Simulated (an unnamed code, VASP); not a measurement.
**Two plane-wave programs on SnO**

```
Sn O
1.0
     3.74415   -0.00001    0.00000
     0.00001    3.82056    0.00000
     0.00000    0.00000   30.63492
Sn O
2 2
Cartesian
  2.8081 0.9551 14.1236
  0.9360 2.8654 16.5114
  0.9360 0.9551 15.3388
  2.8081 2.8654 15.2962
```

Change from the starting cell: strain along x -0.020, atoms relaxed.

Alike in both runs: functional PBE; dispersion D3(BJ); k mesh 6 × 6 × 1; occupations gaussian, width 0.02 eV; no spin polarisation.

The unnamed code relaxed the structure, and its values are those at the end. VASP's run is a single point on that final structure, the one shown.

|  | VASP | unnamed code |
| --- | --- | --- |
| version | VASP 6.6.1 | unnamed code |
| potentials or method | VASP PAW PBE potentials, release 64 (Sn_d, O) | scalar-relativistic, plane waves, PAW |
| plane-wave cutoff (eV) | 520 | 420 |
| valence electrons in the cell | 40 | 40 |

The unnamed code gave:

```
gap on the k mesh at the Fermi level (eV) : 3.14
least direct gap on the mesh (eV)         : 3.32
rms of the force components (eV/Å)        : 0.002
```

Which values does VASP return?

gap on the k mesh at the Fermi level (eV): 3.13; least direct gap on the mesh (eV): 3.30; rms of the force components (eV/Å): 0.037.

The unnamed code's warnings: stress scf threshold loose, structure snapped to symmetry, xc potential rough in thin density.

Run times:

- unnamed code: 18 s of wall time on 2 threads of an Intel Xeon 6975P-C (Granite Rapids), started by `dft run input.yaml --threads 2 --pin off --max-ram 5120MiB --backend cpu --events-out ev --progress --plain --runs-dir out`.

Each run was timed once on a shared host, so it is rough. The unnamed code's time covers its whole relaxation, of 5 steps. The unnamed code was a development build.
